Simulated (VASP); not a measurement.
# Mo3Ir2 (P1) in VASP: single point with PBE

Aim: the single point of Mo3Ir2 with PBE.

Program: VASP 6.6.1. These are calculated values, not measurements. Logs are shortened: lines on timing, memory, paths and dates and some standing lists are left out, and cuts for length are marked.

## (1) The cell of the first run

The typed cell holds 10 atoms: a = 4.850 Å, b = 5.261 Å, c = 7.171 Å, α = 108.91°, β = 90.28°, γ = 116.87°.

## (2) Single point, PBE

Contents of INCAR:

```
SYSTEM = Mo3Ir2
  ALGO = Normal
  EDIFF = 1E-6
  ENCUT = 500
  GGA = PE
  GGA_COMPAT = .False.
  ISIF = 2
  ISMEAR = 0
  LASPH = .True.
  LCHARG = .False.
  LREAL = .False.
  LWAVE = .False.
  NBANDS = 71
  NELM = 120
  PREC = Accurate
  SIGMA = 0.1
```

Contents of KPOINTS:

```
k-points
0
Gamma
  4 4 4
  0 0 0
```

Contents of POSCAR:

```
Mo3Ir2
1.0
    4.8504066545      0.0013154560     -0.0015010168
   -2.3793061965      4.6922544986      0.0034098053
   -0.0323539479     -2.6265912919      6.6724277960
Mo Ir
6 4
Direct
    0.7734784445      0.5317502902      0.0929236240
    0.9916478118      0.9483407049      0.5068091967
    0.7190734011      0.7547370345      0.8022733760
    0.9240337904      0.1704606508      0.2046981358
    0.3175439319      0.9473415323      0.0000620035
    0.1060938848      0.5398665278      0.5941246042
    0.5843189879      0.1565819373      0.6972679687
    0.3906479208      0.7553390601      0.3016065179
    0.1805892182      0.3473637592      0.9014021341
    0.5125726085      0.3482185025      0.3988324394
```

Potentials or basis: VASP PAW PBE potentials, release 64 (Mo_sv, Ir).

Run with:

```
cat potpaw_PBE.64/Mo_sv/POTCAR potpaw_PBE.64/Ir/POTCAR > POTCAR
mpirun -np 1 vasp_std > vasp.out
```

OUTCAR:

```text
SYSTEM = Mo3Ir2
   EDIFF = 1E-6
   ENCUT = 500
   GGA = PE
   ISIF = 2
   ISMEAR = 0
   LASPH = .True.
   LREAL = .False.
   NELM = 120
   PREC = Accurate

 ion  position               nearest neighbor table
   1  0.773  0.532  0.093-   4 2.65   5 2.70   7 2.74   9 2.76  10 2.76   3 2.77   9 2.77   8 2.82
                             5 2.82   8 2.87   2 2.90   4 2.92
   2  0.992  0.948  0.507-   6 2.70   7 2.73   3 2.74   6 2.75   9 2.76  10 2.77  10 2.78   8 2.79
                             7 2.83   8 2.83   4 2.85   1 2.90
   3  0.719  0.755  0.802-   9 2.73   2 2.74   7 2.74   1 2.77   5 2.78   7 2.78   5 2.80   9 2.80
                             6 2.81  10 2.82   4 2.83   6 2.86
   4  0.924  0.170  0.205-   1 2.65   6 2.69   8 2.72   9 2.73  10 2.77  10 2.77   8 2.80   5 2.81
                             3 2.83   5 2.85   2 2.85   1 2.92
   5  0.318  0.947  0.000-   1 2.70   8 2.75   9 2.75   9 2.76   3 2.78  10 2.79   3 2.80   7 2.81
                             4 2.81   1 2.82   6 2.84   4 2.85
   6  0.106  0.540  0.594-   4 2.69   2 2.70   7 2.72   2 2.75  10 2.77   8 2.78  10 2.79   9 2.79
                             3 2.81   5 2.84   7 2.84   3 2.86
   7  0.584  0.157  0.697-   6 2.72  10 2.72   2 2.73   1 2.74   3 2.74   8 2.77   3 2.78   9 2.80
                             5 2.81   9 2.81   2 2.83   6 2.84
   8  0.391  0.755  0.302-   4 2.72  10 2.74  10 2.74   5 2.75   7 2.77   6 2.78   2 2.79   4 2.80
                             9 2.81   1 2.82   2 2.83   1 2.87
   9  0.181  0.347  0.901-   4 2.73   3 2.73   5 2.75   5 2.76   1 2.76   2 2.76   1 2.77   6 2.79
                             7 2.80   3 2.80   8 2.81   7 2.81
  10  0.513  0.348  0.399-   7 2.72   8 2.74   8 2.74   1 2.76   4 2.77   4 2.77   2 2.77   6 2.77
                             2 2.78   6 2.79   5 2.79   3 2.82

  LATTYP: Found a triclinic cell.
 ALAT       =     5.3043321951
 B/A-ratio  =     0.9144236987
 C/A-ratio  =     1.3518885851
 COS(alpha) =     0.0048991507
 COS(beta)  =     0.3258778458
 COS(gamma) =     0.4661044007

  Lattice vectors:

 A1 = (   2.4711004580,   4.6935699546,   0.0019087885)
 A2 = (   4.8504066545,   0.0013154560,  -0.0015010168)
 A3 = (   0.0323539479,   2.6265912919,  -6.6724277960)

Analysis of symmetry for initial positions (statically):
=====================================================================
 Subroutine PRICEL returns:
 Original cell was already a primitive cell.

 Routine SETGRP: Setting up the symmetry group for a
 triclinic supercell.

 Subroutine GETGRP returns: Found  1 space group operations
 (whereof  1 operations were pure point group operations)
 out of a pool of  2 trial point group operations.

The static configuration has the point symmetry C_1 .

Analysis of symmetry for dynamics (positions and initial velocities):
=====================================================================
 Subroutine PRICEL returns:
 Original cell was already a primitive cell.

 Routine SETGRP: Setting up the symmetry group for a
 triclinic supercell.

 Subroutine GETGRP returns: Found  1 space group operations
 (whereof  1 operations were pure point group operations)
 out of a pool of  2 trial point group operations.

The dynamic configuration has the point symmetry C_1 .

 Subroutine INISYM returns: Found  1 space group operations
 (whereof  1 operations are pure point group operations),
 and found     1 'primitive' translations

----------------------------------------------------------------------------------------

                                     Primitive cell

  volume of cell :     151.9148

  direct lattice vectors                    reciprocal lattice vectors
     4.850406655  0.001315456 -0.001501017     0.206152979  0.104503577  0.042137293
    -2.379306196  4.692254499  0.003409805    -0.000031825  0.213040090  0.083862761
    -0.032353948 -2.626591292  6.672427796     0.000046392 -0.000085361  0.149837109

  length of vectors
     4.850407065  5.261022893  7.170866146     0.234937438  0.228952056  0.149837141

  position of ions in fractional coordinates (direct lattice)
     0.773478445  0.531750290  0.092923624
     0.991647812  0.948340705  0.506809197
     0.719073401  0.754737035  0.802273376
     0.924033790  0.170460651  0.204698136
     0.317543932  0.947341532  0.000062003
     0.106093885  0.539866528  0.594124604
     0.584318988  0.156581937  0.697267969
     0.390647921  0.755339060  0.301606518
     0.180589218  0.347363759  0.901402134
     0.512572609  0.348218503  0.398832439

  ion indices of the primitive-cell ions
   primitive index   ion index
                 1           1
                 2           2
                 3           3
                 4           4
                 5           5
                 6           6
                 7           7
                 8           8
                 9           9
                10          10

----------------------------------------------------------------------------------------

 KPOINTS: k-points

Automatic generation of k-mesh.
 Grid dimensions read from file:
 generate k-points for:    4    4    4

 Generating k-lattice:

  Cartesian coordinates                     Fractional coordinates (reciprocal lattice)
     0.051538245  0.026125894  0.010534323     0.250000000  0.000000000  0.000000000
    -0.000007956  0.053260023  0.020965690     0.000000000  0.250000000  0.000000000
     0.000011598 -0.000021340  0.037459277     0.000000000  0.000000000  0.250000000

  Length of vectors
     0.058734359  0.057238014  0.037459285

  Shift w.r.t. Gamma in fractional coordinates (k-lattice)
     0.000000000  0.000000000  0.000000000

 Subroutine IBZKPT returns following result:
 ===========================================

 Found     36 irreducible k-points:

 Following reciprocal coordinates:
            Coordinates               Weight
  0.000000  0.000000  0.000000      1.000000
  0.250000 -0.000000  0.000000      2.000000
  0.500000 -0.000000  0.000000      1.000000
  0.000000  0.250000  0.000000      2.000000
  0.250000  0.250000  0.000000      2.000000
  0.500000  0.250000  0.000000      2.000000
[... 16 lines left out ...]
 -0.000000 -0.250000  0.250000      2.000000
  0.250000 -0.250000  0.250000      2.000000
 [... further k-points ...]
   k-points           NKPTS =     36   k-points in BZ     NKDIM =     36   number of bands    NBANDS=     71
   number of dos      NEDOS =    301   number of ions     NIONS =     10
   total plane-waves  NPLWV =  77760
   dimension x,y,z NGX =    36 NGY =   40 NGZ =   54
   dimension x,y,z NGXF=    72 NGYF=   80 NGZF=  108
   ions per type =               6   4
   NGX,Y,Z   is equivalent  to a cutoff of  12.34, 12.64, 12.52 a.u.
   NGXF,Y,Z  is equivalent  to a cutoff of  24.68, 25.28, 25.04 a.u.
 SYSTEM =  Mo3Ir2
   PREC   = accura    normal or accurate (medium, high low for compatibility)
   ISTART =      0    job   : 0-new  1-cont  2-samecut
   ICHARG =      2    charge: 1-file 2-atom 10-const
   ISPIN  =      1    spin polarized calculation?
   LNONCOLLINEAR =      F non collinear calculations
   LSORBIT =      F    spin-orbit coupling
   LASPH  =      T    aspherical Exc in radial PAW
   ENCUT  =  500.0 eV  36.75 Ry    6.06 a.u.   8.84  9.59 13.07*2*pi/ulx,y,z
   NELM   =    120;   NELMIN=  2; NELMDL= -5     # of ELM steps
   EDIFF  = 0.1E-05   stopping-criterion for ELM
   LREAL  =      F    real-space projection
   EDIFFG = 0.1E-04   stopping-criterion for IOM
   NSW    =      0    number of steps for IOM
   IBRION =     -1    ionic relax: 0-MD 1-quasi-New 2-CG
   NFREE  =      0    steps in history (QN), initial steepest desc. (CG)
   ISIF   =      2    stress and relaxation
   ISYM   =      2    0-nonsym 1-usesym 2-fastsym
   POTIM  = 0.5000    time-step for ionic-motion
   TEBEG  =    0.0;   TEEND  =   0.0 temperature during run
   PSTRESS=    0.0 pullay stress
   NELECT =     120.0000    total number of electrons
   NUPDOWN=      -1.0000    fix difference up-down
   EMIN   =  10.00;   EMAX   =-10.00  energy-range for DOS
   EFERMI =   0.00;   METHOD = LEGACY
   ISMEAR =     0;   SIGMA  =   0.10  broadening in eV -4-tet -1-fermi 0-gaus
   EFERMI_NEDOS =   21; number of points for ismear=-14 and -15
   IALGO  =     38    algorithm
   IMIX   =      4    mixing-type and parameters
     AMIX     =   0.40;   BMIX     =  1.00
     AMIX_MAG =   1.60;   BMIX_MAG =  1.00
  volume/ion in A,a.u.               =      15.19       102.52
  Fermi-wavevector in a.u.,A,eV,Ry     =   1.513336  2.859789 31.159851  2.290184
  Thomas-Fermi vector in A             =   2.623140
   LORBIT       =      0    0 simple, 1 ext, 2 COOP (PROOUT), +10 PAW based schemes
   GGA     = PE    functional components
   LHFCALC =     F    Hartree Fock is set to
   AEXX    =    0.0000 exact exchange contribution
   IVDW    =     0    specifies the selected vdW correction
   LEPSILON=     F    determine dielectric tensor
   LRPA    =     F    only Hartree local field effects (RPA)
 non-spin polarized calculation
 Gauss-broadening in eV      SIGMA  =   0.10
  energy-cutoff  :      500.00
  volume of cell :      151.91
 maximum number of plane-waves:      3873
   NGX = 17   NGY = 19   NGZ = 27

 number of electron     120.0000000 magnetization

 Free energy of the ion-electron system (eV)
  ---------------------------------------------------
  ext. energy  EPLUGINS =         0.00000000
  ---------------------------------------------------
  free energy    TOTEN  =      -102.67972913 eV

  energy without entropy =     -102.63842949  energy(sigma->0) =     -102.65907931

 E-fermi :  11.2247     XC(G=0): -13.5484

 val. band max:       11.2187986816   @ k =   0.0000   0.0000   0.0000
 cond. band min:      11.2300127412   @ k =  -0.0000  -0.0000   0.2500
 fundamental gap:      0.0112140596
 Fermi energy:        11.2246538010

 k-point     1 :       0.0000    0.0000    0.0000
  band No.  band energies     occupation
      1     -49.6644      2.00000
      2     -49.5682      2.00000
      3     -49.5122      2.00000
      4     -49.4621      2.00000
      5     -49.4229      2.00000
      6     -49.4053      2.00000
[... 1765 lines left out ...]
     70      13.5821      0.00000
     71      13.7357      0.00000

 [... further k-points ...]

------------------------ aborting loop because EDIFF is reached ----------------------------------------

  FORCE on cell =-STRESS in cart. coord.  units (eV):
  Direction    XX          YY          ZZ          XY          YZ          ZX
  --------------------------------------------------------------------------------------
  -------------------------------------------------------------------------------------
  Total        0.3518740      0.3311379      0.3654564      0.0026769     -0.0114542      0.0086063
  in kB        3.7110581      3.4923632      3.8543057      0.0282322     -0.1208023      0.0907673
  external PRESSURE =       3.6859090 kB  Pullay stress =       0.0000000 kB

 VOLUME and BASIS-vectors are now :
 -----------------------------------------------------------------------------
  energy-cutoff  :      500.00
  volume of cell :      151.91
      direct lattice vectors                 reciprocal lattice vectors
     4.850406655  0.001315456 -0.001501017     0.206152979  0.104503577  0.042137293
    -2.379306196  4.692254499  0.003409805    -0.000031825  0.213040090  0.083862761
    -0.032353948 -2.626591292  6.672427796     0.000046392 -0.000085361  0.149837109

 POSITION                                       TOTAL-FORCE (eV/Angst)
 -----------------------------------------------------------------------------------
      2.48348      2.25205      0.62068        -0.003890      0.002538      0.003066
      2.53710      3.11998      3.38339         0.003663      0.015774     -0.004139
      1.66609      1.43512      5.35461        -0.004159     -0.006307      0.004419
      4.06974      0.26340      1.36503        -0.008787     -0.002323      0.004288
     -0.71380      4.44542      0.00317         0.007636     -0.007608     -0.005036
     -0.78913      0.97281      3.96594        -0.000638      0.004720     -0.002057
      2.43907     -1.09595      4.65213         0.002536     -0.014746      0.001989
      0.08786      2.75256      2.01444        -0.001846      0.001371     -0.000753
      0.02028     -0.73746      6.01545         0.003434      0.009918     -0.002340
      1.64476      0.58703      2.66160         0.002052     -0.003336      0.000563
 -----------------------------------------------------------------------------------
    total drift:                               -0.000315     -0.000421      0.000371

  FREE ENERGIE OF THE ION-ELECTRON SYSTEM (eV)
  ---------------------------------------------------
  free  energy   TOTEN  =      -102.6797291330 eV

  energy  without entropy=     -102.6384294913  energy(sigma->0) =     -102.65907931
```

It took 6.8 min on 1 thread of Oxide Virtual Turin-like, shared host; peak memory 0.4 GiB.

Results:

| Property | Result |
| --- | --- |
| Free energy | -102.6797 eV |
| Pressure | 0.4 GPa |
| Largest force | 0.017 eV/Å |
| Band gap on the k mesh | zero (bands 60 and 61 overlap by 0.71 eV) |

Forces in eV/Å, atoms in the order of the input:
```
Mo  -0.004  0.003  0.003
Mo   0.004  0.016 -0.004
Mo  -0.004 -0.006  0.004
Mo  -0.009 -0.002  0.004
Mo   0.008 -0.008 -0.005
Mo  -0.001  0.005 -0.002
Ir   0.003 -0.015  0.002
Ir  -0.002  0.001 -0.001
Ir   0.003  0.010 -0.002
Ir   0.002 -0.003  0.001
```

Caveat: the k points lie up to 0.37 Å⁻¹ apart, too coarse for converged energies and pressures of a metal; spin-orbit coupling is left out, which moves the levels of the heavy elements.
